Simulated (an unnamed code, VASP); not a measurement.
CuCl in VASP and in the unnamed code

POSCAR

```
CuCl
1.0
    0.0000000000      2.6787561796      2.6787561796
    2.6787561796      0.0000000000      2.6787561796
    2.6787561796      2.6787561796      0.0000000000
Cu Cl
1 1
Direct
    0.0000000000      0.0000000000      0.0000000000
    0.2500000000      0.2500000000      0.2500000000
```

INCAR.step1

```
SYSTEM = CuCl
PREC = Accurate ; ENCUT = 520
EDIFF = 1E-5 ; ISMEAR = 0
SIGMA = 0.01 ; LREAL = .False.
LASPH = .True. ; NELM = 120
ALGO = Normal ; ISIF = 2
LWAVE = .True. ; GGA = PE
NBANDS = 16 ; GGA_COMPAT = .False.
```

File INCAR.step2:

```
SYSTEM = CuCl
PREC = Accurate ; ENCUT = 520
EDIFF = 1E-6 ; ISMEAR = 0
SIGMA = 0.01 ; LREAL = .False.
LASPH = .True. ; NELM = 120
ALGO = Normal ; ISIF = 2
LWAVE = .False. ; LCHARG = .True.
GGA = PE ; LHFCALC = .True.
AEXX = 0.5 ; HFSCREEN = 0.5
PRECFOCK = Normal ; LELF = .True.
LVHAR = .True. ; ISTART = 1
NBANDS = 16 ; GGA_COMPAT = .False.
```

File KPOINTS:

```
regular mesh
0
Gamma
  4 4 4
  0 0 0
```

Input for the unnamed code:

```yaml
crystal:
  lattice:
    - [0.0, 2.6787561796, 2.6787561796]
    - [2.6787561796, 0.0, 2.6787561796]
    - [2.6787561796, 2.6787561796, 0.0]
  atoms:
    - { symbol: Cu, position: [0.0, 0.0, 0.0] }
    - { symbol: Cl, position: [0.25, 0.25, 0.25] }
kpoints:
  mp_grid: { grid: [4, 4, 4] }
hamiltonian:
  xc: { exchange: pbe, correlation: pbe, exx: { coeff: 0.5, omega: 0.5 } }
scf:
  occupations: { method: fixed }
  n_extra_bands: 4
output:
  forces: true
  stress: true
  eigenvalues: true
```

Alike in both runs: task single point; functional PBE-based screened hybrid with 50 % exact exchange with a share of 0.5 of exact exchange and HFSCREEN = 0.5; k mesh 4 × 4 × 4; no spin polarisation.

|  | VASP | unnamed code |
| --- | --- | --- |
| version | VASP 6.6.1 | unnamed code |
| potentials or method | VASP PAW PBE potentials, release 64 (Cu, Cl) | plane waves |
| plane-wave cutoff (eV) | 520 | 420 |
| occupations | gaussian, width 0.01 eV | fixed |
| valence electrons in the cell | 18 | 26 |

|  | VASP | unnamed code | unnamed code less VASP |
| --- | --- | --- | --- |
| gap on the k mesh at the Fermi level (eV) | 2.90 | 2.99 | +0.084 |
| pressure (GPa) | 3.3 | 3.7 | +0.40 |

VASP's potentials were made for PBE, not for PBE-based screened hybrid with 50 % exact exchange. VASP's potentials hold 18 valence electrons a cell and the unnamed code's 26, so a difference there can come from the potentials and not from the codes. The unnamed code's warnings: stress exchange threshold loose, stress scf threshold loose.

The k mesh is coarse, so the values compare programs but aren't converged.

How long it took:

|  | VASP | unnamed code |
| --- | --- | --- |
| wall time | not given | 8.3 s |
| run on | 1 core | 4 threads |
| processor | Intel Xeon Platinum 8488C (Sapphire Rapids) | Arm Neoverse N1 |
| launch command | `mpirun -np 1 vasp_std > vasp.out` | `dft run input.yaml --threads 4 --pin off --max-ram 3686MiB --backend cpu --events-out ev --progress --plain --runs-dir out` |

Each run was timed once on a host shared with other jobs, which can slow it. A time includes anything else that the run computed. The unnamed code was a development build.
